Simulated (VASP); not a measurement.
# Cd2SeO: relaxation of cell and atoms with PBE

Crystal: Cd2SeO.

```
O Se Cd
1.0
     1.70429    0.98397    5.56618
    -1.70429    0.98397    5.56618
     0.00000   -1.96794    5.56618
O Se Cd
1 1 2
Direct
  0.00000 0.00000 0.00000
  0.50000 0.50000 0.50000
  0.25000 0.25000 0.25000
  0.75000 0.75000 0.75000
```

- Program: VASP 6.6.1
- Task: relaxation of cell and atoms
- Functional: PBE
- Potentials or basis: VASP PAW PBE potentials, release 64 (O, Se, Cd)
- Cutoff: 600 eV
- k mesh: 8 × 8 × 8
- Occupations: fermi-dirac, width 0.02 eV
- Spin: no spin polarisation
- Dipole correction: no
- Further INCAR settings: ALGO = Normal; EDIFF = 1e-06; IBRION = 2; EDIFFG = -0.005; NSW = 80; ISIF = 3

```json
{
  "Relaxed volume": "18.35 Å³/atom",
  "Relaxed cell": "a = 6.483 Å, b = 6.483 Å, c = 6.483 Å, α = 33.37°, β = 33.37°, γ = 33.37°",
  "Space group after relaxing (to 0.1 Å)": "R-3m (No. 166)",
  "Energy gained by relaxing": "772.2 meV/atom",
  "Ionic steps": "19",
  "Pressure after relaxing": "0.0 GPa",
  "Band gap on the k mesh": "zero (bands 18 and 19 overlap by 0.24 eV)"
}
```

Forces in eV/Å, atoms in the order of the input:
```
O    0.000  0.000  0.000
Se   0.000  0.000  0.000
Cd   0.000  0.000  0.002
Cd   0.000  0.000 -0.002
```

The path:
| step | energy change (eV) | largest force (eV/Å) | pressure (GPa) | volume (Å³) |
| --- | --- | --- | --- | --- |
| 1 | 0.0000 | 5.1724 | 51.75 | 56.01 |
| 2 | -1.5166 | 0.1573 | -13.60 | 101.23 |
| 3 | -2.9709 | 0.7771 | -2.62 | 76.61 |
| 4 | -2.9745 | 0.8333 | -1.95 | 75.95 |
| 5 | -2.9750 | 0.8797 | -1.40 | 75.43 |
| 6 | -3.0409 | 0.6131 | -0.39 | 74.10 |
| 7 | -3.0778 | 0.0116 | 2.01 | 71.76 |
| 8 | -3.0803 | 0.1686 | 1.42 | 72.27 |
| 9 | -3.0876 | 0.0508 | -0.51 | 73.85 |
| 10 | -3.0884 | 0.0003 | -0.08 | 73.46 |
| 11 | -3.0888 | 0.0087 | -0.03 | 73.41 |
| 12 | -3.0889 | 0.0177 | 0.04 | 73.36 |
| 13 | -3.0889 | 0.0083 | 0.00 | 73.41 |
| 14 | -3.0889 | 0.0055 | -0.01 | 73.43 |
| 15 | -3.0889 | 0.0003 | -0.05 | 73.46 |
| 16 | -3.0889 | 0.0037 | -0.04 | 73.44 |
| 17 | -3.0889 | 0.0052 | -0.03 | 73.44 |
| 18 | -3.0889 | 0.0055 | -0.03 | 73.43 |
| 19 | -3.0889 | 0.0022 | 0.00 | 73.39 |

Final structure:
```
O Se Cd
1.0
     1.86121    1.07457    6.11615
    -1.86121    1.07457    6.11615
     0.00000   -2.14915    6.11615
O Se Cd
1 1 2
Cartesian
  0.0000 0.0000 0.0000
  0.0000 0.0000 9.1742
  0.0000 0.0000 4.8502
  0.0000 0.0000 13.4982
```

Levels at points of the mesh, in eV from the Fermi level:
```
           k point  band 14  band 15  band 16  band 17  band 18  band 19  band 20  band 21  band 22
(0.00, 0.00, 0.00)    -2.09    -2.09    -1.79    -1.68     0.11     0.11     3.77     6.36     6.90
(0.50, 0.00, 0.00)    -4.68    -2.76    -2.55    -2.46    -0.95     1.73     2.94     4.62     5.42
(0.50, 0.50, 0.00)    -4.72    -2.90    -2.72    -0.92    -0.51     0.04     2.87     4.57     6.30
(0.50, 0.50, 0.50)    -3.31    -2.04    -2.04     0.03     0.03     0.97     2.60     6.19     8.04
```

Wall time 34 min on 1 thread of Intel(R) Xeon(R) Platinum 8259CL CPU @ 2.50GHz (Skylake/Cascade Lake), with other jobs on the host, peak memory 0.43 GiB.

Caveat: the volume moved by over 15 % at a fixed basis, so the end points are rough; semilocal functionals underestimate gaps, and a narrow one can read as zero.
